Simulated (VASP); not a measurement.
## Al5Ga: single point with PBE

Crystal: Al5Ga.

```
CELL_PARAMETERS angstrom
0.00000 3.76740 3.76740
3.76740 0.00000 3.76740
3.76740 3.76740 0.00000
ATOMIC_POSITIONS crystal
Al 0.75000 0.75000 0.75000
Al 0.37534 0.37534 0.87398
Al 0.37534 0.87398 0.37534
Al 0.87398 0.37534 0.37534
Al 0.37534 0.37534 0.37534
Ga 0.00000 0.00000 0.00000
```

The cell was generated, and may not be a known phase.

- Program: VASP 6.6.1
- Task: single point
- Functional: PBE
- Potentials or basis: VASP PAW PBE potentials, release 64 (Al, Ga_d)
- Cutoff: 500 eV
- k mesh: 4 × 4 × 4
- Occupations: gaussian, width 0.2 eV
- Spin: no spin polarisation
- Dipole correction: no
- Further INCAR settings: ALGO = Normal; EDIFF = 1e-06; NBANDS = 23

```json
{
 "Pressure": "0.4 GPa",
 "Largest force": "0.008 eV/Å",
 "Band gap on the k mesh": "zero (bands 14 and 15 overlap by 3.24 eV)"
}
```

Forces on the atoms (eV/Å):
```
Al   0.000  0.000  0.000
Al  -0.004 -0.004  0.004
Al  -0.004  0.004 -0.004
Al   0.004 -0.004 -0.004
Al   0.004  0.004  0.004
Ga   0.000  0.000  0.000
```

Levels at points of the mesh, in eV from the Fermi level:
| k point | band 11 | band 12 | band 13 | band 14 | band 15 | band 16 | band 17 | band 18 |
| --- | --- | --- | --- | --- | --- | --- | --- | --- |
| (0.00, 0.00, 0.00) | -3.13 | -2.56 | -2.56 | -2.56 | -1.36 | -0.32 | -0.32 | -0.32 |
| (0.50, 0.00, 0.00) | -3.61 | -3.35 | -3.35 | 0.37 | 0.99 | 1.26 | 1.26 | 1.79 |
| (0.50, 0.50, 0.00) | -5.40 | 0.69 | 1.12 | 1.38 | 1.38 | 1.90 | 2.27 | 2.99 |

Run time: 20 s on 1 thread of Intel Xeon 8481C (shared host), peak memory 0.23 GiB.

Caveat: the k points lie up to 0.36 Å⁻¹ apart, too coarse for converged energies and pressures of a metal.
